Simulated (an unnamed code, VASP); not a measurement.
Two plane-wave programs on Rh

INCAR

```
  PREC = Accurate
  ENCUT = 520
  EDIFF = 1E-7
  ISMEAR = -1
  SIGMA = 0.1
  LREAL = F
  LASPH = T
  NELM = 60
  ALGO = Normal
  ISIF = 2
  LWAVE = F
  LCHARG = T
  LELF = T
  LVHAR = T
  NBANDS = 38
```

File KPOINTS:

```
Automatic mesh
0
Gamma
  15 15 4
```

The input POSCAR:

```
Rh
1.0
    2.7602010293      0.0000000000      0.0000000000
   -1.3801005146      2.3904042109      0.0000000000
    0.0000000000      0.0000000000      9.0048693098
Rh
4
Direct
    0.0000000000      0.0000000000      1.0000000000
    0.0000000000      0.0000000000      0.5000000000
    0.3333333333      0.6666666667      0.2500000000
    0.6666666667      0.3333333333      0.7500000000
```

Input for the unnamed code:

```yaml
crystal:
  lattice:
    - [2.7602010293, 0.0, 0.0]
    - [-1.3801005146, 2.3904042109, 0.0]
    - [0.0, 0.0, 9.0048693098]
  atoms:
    - { symbol: Rh, position: [0.0, 0.0, 1.0] }
    - { symbol: Rh, position: [0.0, 0.0, 0.5] }
    - { symbol: Rh, position: [0.3333333333, 0.6666666667, 0.25] }
    - { symbol: Rh, position: [0.6666666667, 0.3333333333, 0.75] }
hamiltonian:
  xc: lda
  pseudopotentials:
    kind: paw
    paw:
      Rh: "pseudopotentials/Rh.paw"
basis:
  ecutwfc: 420
  fft_grid_basis: typed
kpoints:
  mp_grid: { grid: [15, 15, 4], shift: [0, 0, 0] }
magnetization:
  spin_polarized: false
scf:
  occupations: { method: fermi_dirac, width: 0.1 }
  lower_state_search: "off"
output:
  stress: true
```

Alike in both runs: task single point; functional LDA; k mesh 15 × 15 × 4; occupations fermi-dirac, width 0.1 eV; no spin polarisation.

|  | VASP | unnamed code |
| --- | --- | --- |
| version | VASP 6.6.1 | unnamed code |
| potentials or method | VASP PAW LDA potentials, release 64 (Rh_pv), cutoff 520 eV | plane waves (420 eV) with PAW, scalar-relativistic |
| valence electrons in the cell | 60 | 68 |

```csv
,VASP,unnamed code,unnamed code less VASP
pressure (GPa),-26.0,-26.6,-0.63
"traceless stress, the component that is largest in VASP (GPa)",-0.21,-0.21,+0.003
```

LDA's correlation is that of Perdew and Zunger in VASP and of Perdew and Wang (1992) in the unnamed code. VASP's potentials hold 60 valence electrons a cell and the unnamed code's 68, so a difference there can come from the potentials and not from the codes.

Cost of the runs:

- unnamed code: 2.8 s of wall time on 2 threads of an Arm Neoverse V2, started by `dft run input.yaml --threads 2 --pin off --max-ram 5120MiB --backend cpu --events-out ev --progress --plain --runs-dir out`.

Each run was timed once on a shared host, so it is rough. A run may also have computed things that aren't shown. The unnamed code was a development build. These times show the scale of the cost.
